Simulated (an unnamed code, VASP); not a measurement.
**Two plane-wave programs on B3C2**

```
B C
1.0
     2.92245    0.00000    0.00000
    -1.46123    2.53092    0.00000
     0.00000    0.00000    6.43181
B C
3 2
Direct
  0.66667 0.33333 0.64750
  0.66667 0.33333 0.35250
  0.66667 0.33333 0.00000
  0.33333 0.66667 0.90567
  0.33333 0.66667 0.09433
```

Alike in both runs: task relaxation of cell and atoms; functional PBE; k mesh 6 × 6 × 4; occupations gaussian, width 0.1 eV; no spin polarisation.

```csv
,VASP,unnamed code
version,VASP 6.6.1,unnamed code
potentials or method,"VASP PAW PBE potentials, release 64 (B_h, C_h)","scalar-relativistic, plane waves, PAW"
plane-wave cutoff (eV),1300,420
valence electrons in the cell,17,17
```

```tsv
	VASP	unnamed code	unnamed code less VASP
gap on the k mesh at the Fermi level, each at its own relaxed structure (eV)	none	none	-
relaxed volume (Å³/atom)	8.98	9.13	+0.155
relaxed length of the cell vector where the two differ most in proportion (Å)	6.962	7.080	+0.1185
```

A gap of «none» marks a metal or a gap that the smearing closes.

The k mesh is coarse, so the values compare programs but aren't converged.

How long it took:

- unnamed code: 83 s of wall time on 1 thread of an Intel Xeon at 2.5 GHz (Skylake/Cascade Lake), started by `dft run input.yaml --threads 1 --pin off --max-ram 2560MiB --backend cpu --events-out ev --progress --plain --runs-dir out`.

Each time is that of a single run on a host shared with other jobs, which can slow it. The unnamed code's time covers its whole relaxation, of 24 steps. The unnamed code was a development build.
